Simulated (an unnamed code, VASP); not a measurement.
**SrO: VASP beside the unnamed code**

```
Sr O
1.0
     0.00000    2.57989    2.57989
     2.57989    0.00000    2.57989
     2.57989    2.57989    0.00000
Sr O
1 1
Direct
  0.00000 0.00000 0.00000
  0.50000 0.50000 0.50000
```

Alike in both runs: task single point; functional HSE06; k mesh 4 × 4 × 4; no spin polarisation.

|  | VASP | unnamed code |
| --- | --- | --- |
| version | VASP 6.6.1 | unnamed code |
| potentials or method | VASP PAW PBE potentials, release 64 (Sr_sv, O) | plane waves |
| plane-wave cutoff (eV) | 520 | 420 |
| occupations | gaussian, width 0.01 eV | fixed |
| valence electrons in the cell | 16 | 16 |

VASP gave:

| Quantity | Value |
| --- | --- |
| gap on the k mesh at the Fermi level (eV) | 4.74 |
| pressure (GPa) | 0.2 |

Problem. What did the unnamed code give for the same quantities?

Solution. gap on the k mesh at the Fermi level (eV): 4.79; pressure (GPa): -0.3.

The unnamed code's warnings: hybrid solves reversed points apart, stress exchange threshold loose, stress scf threshold loose.

The k mesh is coarse, so the values compare programs but aren't converged.

Cost of the runs:

|  | VASP | unnamed code |
| --- | --- | --- |
| wall time | not given | 21 s |
| run on | 1 core | 4 threads |
| processor | Intel Xeon Platinum 8259CL (Skylake/Cascade Lake) | Arm Neoverse N1 |
| launch command | `mpirun -np 1 vasp_std > vasp.out` | `dft run input.yaml --threads 4 --pin off --max-ram 3686MiB --backend cpu --events-out ev --progress --plain --runs-dir out` |

Each time is that of a single run on a host shared with other jobs, which can slow it. A time includes anything else that the run computed. The unnamed code was a development build.
